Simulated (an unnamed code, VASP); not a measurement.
## HfBiBr3: VASP beside the unnamed code

```xyz
5
Lattice="5.3197 0.0000 0.0000 0.0000 5.3197 0.0000 0.0000 0.0000 5.3197" Properties=species:S:1:pos:R:3 pbc="T T T"
Hf    0.0000    0.0000    0.0000
Bi    2.6599    2.6599    2.6599
Br    2.6599    0.0000    0.0000
Br    0.0000    2.6599    0.0000
Br    0.0000    0.0000    2.6599
```

Alike in both runs: task relaxation of cell and atoms; functional PBE; k mesh 8 × 8 × 8; occupations gaussian, width 0.1 eV; no spin polarisation.

|  | VASP | unnamed code |
| --- | --- | --- |
| version | VASP 6.6.1 | unnamed code |
| potentials or method | VASP PAW PBE potentials, release 64 (Hf_pv, Bi_d, Br) | scalar-relativistic, plane waves, PAW |
| plane-wave cutoff (eV) | 600 | 420 |
| valence electrons in the cell | 46 | 62 |

VASP gave:

| Property | Result |
| --- | --- |
| gap on the k mesh at the Fermi level, each at its own relaxed structure (eV) | none |
| relaxed volume (Å³/atom) | 29.70 |
| relaxed length of the cell vector where the two differ most in proportion (Å) | 5.296 |

Q: Which values does the unnamed code return?

A: gap on the k mesh at the Fermi level, each at its own relaxed structure (eV): none; relaxed volume (Å³/atom): 29.85; relaxed length of the cell vector where the two differ most in proportion (Å): 5.304.

A gap of «none» marks a metal or a gap that the smearing closes. VASP's potentials hold 46 valence electrons a cell and the unnamed code's 62, so a difference there can come from the potentials and not from the codes.

Neither program's run includes spin-orbit coupling.

Cost of the runs:

|  | VASP | unnamed code |
| --- | --- | --- |
| wall time | not given | 36 s |
| run on | 1 core | 1 thread |
| processor | Intel Xeon 6975P-C (Granite Rapids) | Arm Neoverse V2 |
| launch command | `mpirun -np 1 vasp_std > vasp.out` | `dft run input.yaml --threads 1 --pin off --max-ram 2048MiB --backend cpu --events-out ev --progress --plain --runs-dir out` |

Each time is that of a single run on a shared host, so it is rough. The unnamed code's time covers its whole relaxation, of 3 steps. The unnamed code was a development build.
